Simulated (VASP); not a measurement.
Runs of VASP 6.6.1 on ZnS. The structure is that of space group F-43m (No. 216), or close to it. The cells are those of the table. 

| task | cell | gap on the mesh (eV) | pressure (GPa) |
| --- | --- | --- | --- |
| single point | a = 3.810 Å, angles 60.0°, 2 atoms | 2.15 | (a) |
| single point | a = 3.771 Å, angles 60.0°, 2 atoms | 2.29 | 5.1 |
| relaxation of cell and atoms | relaxed from a = 3.821 Å, angles 60.0°, 2 atoms | 2.01 | 0.0 |
| single point | a = 3.925 Å, angles 60.0°, 2 atoms | (b) | -3.5 |

Alike in all rows: level PBE; potentials or basis VASP PAW PBE potentials, release 64 (Zn, S); no spin polarisation; k mesh 12 × 12 × 12; cutoff (eV) 500; smearing gaussian 0.02 eV.

Q: Fill in the values left out.

A: (a) 2.4; (b) 1.77.

Caveats: the cell stands under pressure (at least some runs); the cell stands under tension (at least some runs).

A k mesh can miss the band edges.

Wall time of the runs with 2 atoms in the input: PBE single point (3 runs), 30 to 57 s each; PBE cell relaxation, 1.8 min. They ran on one MPI rank of Intel Xeon 8481C. This isn't a like-for-like benchmark. The hosts were shared with other jobs, which can slow a run.
